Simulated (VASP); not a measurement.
# C19O in VASP: single point with PBE

Aim: the single point of C19O with PBE.

All numbers are computed with VASP 6.6.1; they aren't measurements. Logs are shortened: lines on timing, memory, paths and dates and some standing lists are left out, and cuts for length are marked.

## (1) The cell of the first run

The cell holds a slab with vacuum, 20 atoms: a = 7.398 Å, b = 7.398 Å, c = 12.000 Å, α = 90.00°, β = 90.00°, γ = 120.00°.

## (2) Single point, PBE

INCAR reads:

```
PREC = Accurate
ENCUT = 1000
EDIFF = 1E-6
ISMEAR = 0
SIGMA = 0.02
LREAL = Auto
LASPH = True
NELM = 120
ALGO = Normal
ISIF = 2
LWAVE = False
LCHARG = False
GGA = PE
NBANDS = 57
GGA_COMPAT = False
NELMDL = -8
```

KPOINTS reads:

```
regular mesh
0
Gamma
  2 2 1
```

POSCAR reads:

```
C19O
1.0
    7.3980000000      0.0000000000      0.0000000000
   -3.6990000000      6.4068560000      0.0000000000
    0.0000000000      0.0000000000     12.0000000000
C O
19 1
Direct
    0.0269257873      0.0264663354      0.0652055833
    0.2496243735      0.1380689686      0.0637591667
    0.0270704851      0.3605489182      0.0684677500
    0.2507436438      0.4734175390      0.0678205000
    0.0287898853      0.6964145909      0.0692418333
    0.2481008750      0.8055242696      0.0680525833
    0.3595313188      0.0280931864      0.0650826667
    0.5834177086      0.1401687505      0.0680554167
    0.3618227066      0.3620006443      0.0652923333
    0.5817183849      0.4720053018      0.0679113333
    0.3604080304      0.6933505295      0.0698589167
    0.5830323690      0.8046670629      0.0701024167
    0.6949395633      0.0284446849      0.0699337500
    0.9148898108      0.1381440444      0.0678336667
    0.6925291560      0.3595011344      0.0691063333
    0.9163541305      0.4712097478      0.0746397500
    0.6929496486      0.6946881591      0.0697763333
    0.9169787745      0.8066234047      0.0679474167
   -0.0550702244      0.4505127008      0.2526688333
    0.0079051700      0.3771731408      0.3131320000
```

Potentials or basis: VASP PAW PBE potentials, release 64 (C_h, O_h).

Command:

```
> cat potpaw_PBE.64/C_h/POTCAR potpaw_PBE.64/O_h/POTCAR > POTCAR
> mpirun -np 1 vasp_std > vasp.out
```

OUTCAR:

```text
PREC = Accurate
   ENCUT = 1000
   EDIFF = 1E-6
   ISMEAR = 0
   LREAL = Auto
   LASPH = True
   NELM = 120
   ISIF = 2
   GGA = PE
   NELMDL = -8

 ion  position               nearest neighbor table
   1  0.027  0.026  0.065-  18 1.41   2 1.43  14 1.43
   2  0.250  0.138  0.064-   7 1.41   1 1.43   9 1.43
   3  0.027  0.361  0.068-  16 1.42  14 1.42   4 1.43
   4  0.251  0.473  0.068-  11 1.41   9 1.43   3 1.43
   5  0.029  0.696  0.069-   6 1.41  18 1.42  16 1.44
   6  0.248  0.806  0.068-   5 1.41   7 1.43  11 1.44
[... 10 lines left out ...]
  17  0.693  0.695  0.070-  12 1.41  10 1.43  18 1.44
  18  0.917  0.807  0.068-   1 1.41   5 1.42  17 1.44
  19  0.945  0.451  0.253-  20 1.14
  20  0.008  0.377  0.313-  19 1.14

  LATTYP: Found a hexagonal cell.
 ALAT       =     7.3980000000
 C/A-ratio  =     1.6220600162

  Lattice vectors:

 A1 = (   7.3980000000,   0.0000000000,   0.0000000000)
 A2 = (  -3.6990000000,   6.4068560000,   0.0000000000)
 A3 = (   0.0000000000,   0.0000000000,  12.0000000000)

Analysis of symmetry for initial positions (statically):
=====================================================================
 Subroutine PRICEL returns:
 Original cell was already a primitive cell.

 Routine SETGRP: Setting up the symmetry group for a
 hexagonal supercell.

 Subroutine GETGRP returns: Found  1 space group operations
 (whereof  1 operations were pure point group operations)
 out of a pool of 24 trial point group operations.

The static configuration has the point symmetry C_1 .

Analysis of symmetry for dynamics (positions and initial velocities):
=====================================================================
 Subroutine PRICEL returns:
 Original cell was already a primitive cell.

 Routine SETGRP: Setting up the symmetry group for a
 hexagonal supercell.

 Subroutine GETGRP returns: Found  1 space group operations
 (whereof  1 operations were pure point group operations)
 out of a pool of 24 trial point group operations.

The dynamic configuration has the point symmetry C_1 .

 Subroutine INISYM returns: Found  1 space group operations
 (whereof  1 operations are pure point group operations),
 and found     1 'primitive' translations

----------------------------------------------------------------------------------------

                                     Primitive cell

  volume of cell :     568.7750

  direct lattice vectors                    reciprocal lattice vectors
     7.398000000  0.000000000  0.000000000     0.135171668  0.078041398  0.000000000
    -3.699000000  6.406856000  0.000000000     0.000000000  0.156082796  0.000000000
     0.000000000  0.000000000 12.000000000     0.000000000  0.000000000  0.083333333

  length of vectors
     7.398000000  7.398000054 12.000000000     0.156082797  0.156082796  0.083333333

  position of ions in fractional coordinates (direct lattice)
     0.026925787  0.026466335  0.065205583
     0.249624373  0.138068969  0.063759167
     0.027070485  0.360548918  0.068467750
     0.250743644  0.473417539  0.067820500
     0.028789885  0.696414591  0.069241833
     0.248100875  0.805524270  0.068052583
[... 12 lines left out ...]
     0.944929776  0.450512701  0.252668833
     0.007905170  0.377173141  0.313132000

  ion indices of the primitive-cell ions
   primitive index   ion index
                 1           1
                 2           2
                 3           3
                 4           4
                 5           5
                 6           6
[... 12 lines left out ...]
                19          19
                20          20

----------------------------------------------------------------------------------------

 KPOINTS: regular mesh

Automatic generation of k-mesh.
 Grid dimensions read from file:
 generate k-points for:    2    2    1

 Generating k-lattice:

  Cartesian coordinates                     Fractional coordinates (reciprocal lattice)
     0.067585834  0.039020699  0.000000000     0.500000000  0.000000000  0.000000000
     0.000000000  0.078041398  0.000000000     0.000000000  0.500000000  0.000000000
     0.000000000  0.000000000  0.083333333     0.000000000  0.000000000  1.000000000

  Length of vectors
     0.078041399  0.078041398  0.083333333

  Shift w.r.t. Gamma in fractional coordinates (k-lattice)
     0.000000000  0.000000000  0.000000000

 Subroutine IBZKPT returns following result:
 ===========================================

 Found      4 irreducible k-points:

 Following reciprocal coordinates:
            Coordinates               Weight
  0.000000  0.000000  0.000000      1.000000
  0.500000  0.000000  0.000000      1.000000
  0.000000  0.500000  0.000000      1.000000
  0.500000  0.500000  0.000000      1.000000
   k-points           NKPTS =      4   k-points in BZ     NKDIM =      4   number of bands    NBANDS=     57
   number of dos      NEDOS =    301   number of ions     NIONS =     20
   total plane-waves  NPLWV = 806400
   dimension x,y,z NGX =    80 NGY =   80 NGZ =  126
   dimension x,y,z NGXF=   160 NGYF=  160 NGZF=  252
   ions per type =              19   1
   NGX,Y,Z   is equivalent  to a cutoff of  17.98, 17.98, 17.46 a.u.
   NGXF,Y,Z  is equivalent  to a cutoff of  35.95, 35.95, 34.91 a.u.
 SYSTEM =  unknown system
   PREC   = accura    normal or accurate (medium, high low for compatibility)
   ISTART =      0    job   : 0-new  1-cont  2-samecut
   ICHARG =      2    charge: 1-file 2-atom 10-const
   ISPIN  =      1    spin polarized calculation?
   LNONCOLLINEAR =      F non collinear calculations
   LSORBIT =      F    spin-orbit coupling
   LASPH  =      T    aspherical Exc in radial PAW
   ENCUT  = 1000.0 eV  73.50 Ry    8.57 a.u.  19.08 19.08 30.94*2*pi/ulx,y,z
   NELM   =    120;   NELMIN=  2; NELMDL= -8     # of ELM steps
   EDIFF  = 0.1E-05   stopping-criterion for ELM
   LREAL  =      T    real-space projection
   EDIFFG = 0.1E-04   stopping-criterion for IOM
   NSW    =      0    number of steps for IOM
   IBRION =     -1    ionic relax: 0-MD 1-quasi-New 2-CG
   NFREE  =      0    steps in history (QN), initial steepest desc. (CG)
   ISIF   =      2    stress and relaxation
   ISYM   =      2    0-nonsym 1-usesym 2-fastsym
   POTIM  = 0.5000    time-step for ionic-motion
   TEBEG  =    0.0;   TEEND  =   0.0 temperature during run
   PSTRESS=    0.0 pullay stress
   NELECT =      82.0000    total number of electrons
   NUPDOWN=      -1.0000    fix difference up-down
   EMIN   =  10.00;   EMAX   =-10.00  energy-range for DOS
   EFERMI =   0.00;   METHOD = LEGACY
   ISMEAR =     0;   SIGMA  =   0.02  broadening in eV -4-tet -1-fermi 0-gaus
   EFERMI_NEDOS =   21; number of points for ismear=-14 and -15
   IALGO  =     38    algorithm
   IMIX   =      4    mixing-type and parameters
     AMIX     =   0.40;   BMIX     =  1.00
     AMIX_MAG =   1.60;   BMIX_MAG =  1.00
  volume/ion in A,a.u.               =      28.44       191.91
  Fermi-wavevector in a.u.,A,eV,Ry     =   0.858419  1.622176 10.025902  0.736883
  Thomas-Fermi vector in A             =   1.975621
   LORBIT       =      0    0 simple, 1 ext, 2 COOP (PROOUT), +10 PAW based schemes
   GGA     = PE    functional components
   LHFCALC =     F    Hartree Fock is set to
   AEXX    =    0.0000 exact exchange contribution
   IVDW    =     0    specifies the selected vdW correction
   LEPSILON=     F    determine dielectric tensor
   LRPA    =     F    only Hartree local field effects (RPA)
 non-spin polarized calculation
 Gauss-broadening in eV      SIGMA  =   0.02
  energy-cutoff  :     1000.00
  volume of cell :      568.78
 maximum number of plane-waves:     40810
 NGX is ok and might be reduce to    80

 number of electron      81.9999999 magnetization

 Free energy of the ion-electron system (eV)
  ---------------------------------------------------
  ext. energy  EPLUGINS =         0.00000000
  ---------------------------------------------------
  free energy    TOTEN  =      -179.90919098 eV

  energy without entropy =     -179.90919098  energy(sigma->0) =     -179.90919098

 E-fermi :  -1.3859     XC(G=0):  -4.1003

 val. band max:       -1.5081081309   @ k =   0.0000   0.0000   0.0000
 cond. band min:      -1.2961353400   @ k =   0.0000   0.0000   0.0000
 fundamental gap:      0.2119727910
 Fermi energy:        -1.3858735042

 k-point     1 :       0.0000    0.0000    0.0000
  band No.  band energies     occupation
      1     -25.7249      2.00000
      2     -20.9401      2.00000
      3     -18.4602      2.00000
      4     -18.3983      2.00000
      5     -18.3743      2.00000
      6     -18.3568      2.00000
[... 45 lines left out ...]
     52       3.6893      0.00000
     53       3.8213      0.00000

 k-point     2 :       0.5000    0.0000    0.0000
  band No.  band energies     occupation
      1     -25.7249      2.00000
      2     -20.3061      2.00000
      3     -20.2670      2.00000
      4     -19.0422      2.00000
      5     -18.9449      2.00000
      6     -16.5803      2.00000
[... 45 lines left out ...]
     52       4.0871      0.00000
     53       4.5197      0.00000

 k-point     3 :       0.0000    0.5000    0.0000
  band No.  band energies     occupation
      1     -25.7249      2.00000
      2     -20.3056      2.00000
      3     -20.2675      2.00000
      4     -19.0437      2.00000
      5     -18.9432      2.00000
      6     -16.5839      2.00000
[... 45 lines left out ...]
     52       4.0767      0.00000
     53       4.5164      0.00000

 k-point     4 :       0.5000    0.5000    0.0000
  band No.  band energies     occupation
      1     -25.7249      2.00000
      2     -20.3052      2.00000
      3     -20.2681      2.00000
      4     -19.0197      2.00000
      5     -18.9693      2.00000
      6     -16.5401      2.00000
[... 45 lines left out ...]
     52       3.9681      0.00000
     53       4.4985      0.00000
 [bands above 53 left out]

------------------------ aborting loop because EDIFF is reached ----------------------------------------

  FORCE on cell =-STRESS in cart. coord.  units (eV):
  Direction    XX          YY          ZZ          XY          YZ          ZX
  --------------------------------------------------------------------------------------
  -------------------------------------------------------------------------------------
  Total        1.3803416      0.6312237      5.7252221     -0.7295793     -0.1885523      0.3812871
  in kB        3.8882719      1.7780884     16.1273266     -2.0551454     -0.5311314      1.0740443
  external PRESSURE =       7.2645623 kB  Pullay stress =       0.0000000 kB

 VOLUME and BASIS-vectors are now :
 -----------------------------------------------------------------------------
  energy-cutoff  :     1000.00
  volume of cell :      568.78
      direct lattice vectors                 reciprocal lattice vectors
     7.398000000  0.000000000  0.000000000     0.135171668  0.078041398  0.000000000
    -3.699000000  6.406856000  0.000000000     0.000000000  0.156082796  0.000000000
     0.000000000  0.000000000 12.000000000     0.000000000  0.000000000  0.083333333

 POSITION                                       TOTAL-FORCE (eV/Angst)
 -----------------------------------------------------------------------------------
      0.10130      0.16957      0.78247        -0.004516     -0.052505      0.114517
      1.33600      0.88459      0.76511         0.048575      0.000777      0.081395
     -1.13340      2.30998      0.82161        -0.210057      0.125374     -0.631978
      0.10383      3.03312      0.81385        -0.091910      0.026630     -0.089321
     -2.36305      4.46183      0.83090         0.075822     -0.180936     -0.252732
     -1.14418      5.16088      0.81663        -0.024224     -0.051983     -0.001651
[... 12 lines left out ...]
      5.32414      2.88637      3.03203        -0.969994      0.679555      2.101027
     -1.33668      2.41649      3.75758         0.856636     -0.574060      0.447869
 -----------------------------------------------------------------------------------
    total drift:                               -0.000517     -0.000580      0.003513

  FREE ENERGIE OF THE ION-ELECTRON SYSTEM (eV)
  ---------------------------------------------------
  free  energy   TOTEN  =      -179.9091909821 eV

  energy  without entropy=     -179.9091909821  energy(sigma->0) =     -179.90919098
```

Wall time 22 min (1 thread of Intel Xeon Platinum 8259CL at 2.50GHz (Skylake/Cascade Lake), shared host); peak memory 1.5 GiB.

Results:

* Free energy: -179.9092 eV
* Largest force: 2.412 eV/Å
* Band gap on the k mesh: 0.21 eV

Forces in eV/Å, atoms in the order of the input:
```
C   -0.005 -0.053  0.115
C    0.049  0.001  0.081
C   -0.210  0.125 -0.632
C   -0.092  0.027 -0.089
C    0.076 -0.181 -0.253
C   -0.024 -0.052 -0.002
C    0.002  0.028  0.097
C   -0.005  0.040 -0.004
C    0.067 -0.006  0.115
C   -0.050 -0.036  0.012
C   -0.025 -0.082 -0.040
C    0.033 -0.004 -0.009
C    0.070  0.036 -0.042
C   -0.056  0.041 -0.092
C    0.171  0.021 -0.242
C    0.130 -0.071 -1.515
C    0.014  0.014 -0.061
C   -0.031  0.047  0.012
C   -0.970  0.680  2.101
O    0.857 -0.574  0.448
```

Levels at points of the mesh, in eV from the valence-band top:
| k point | band 39 | band 40 | band 41 | band 42 | band 43 | band 44 |
| --- | --- | --- | --- | --- | --- | --- |
| (0.00, 0.00, 0.00) | -2.64 | -0.03 | 0.00 | 0.21 | 0.28 | 2.76 |
| (0.50, 0.00, 0.00) | -2.52 | -2.31 | -1.68 | 1.66 | 2.12 | 2.44 |
| (0.00, 0.50, 0.00) | -2.51 | -2.31 | -1.69 | 1.69 | 2.13 | 2.39 |
| (0.50, 0.50, 0.00) | -2.52 | -2.31 | -1.66 | 1.54 | 2.28 | 2.42 |

Caveat: the k points lie up to 0.49 Å⁻¹ apart; there is no dipole correction, which matters where the two faces differ.
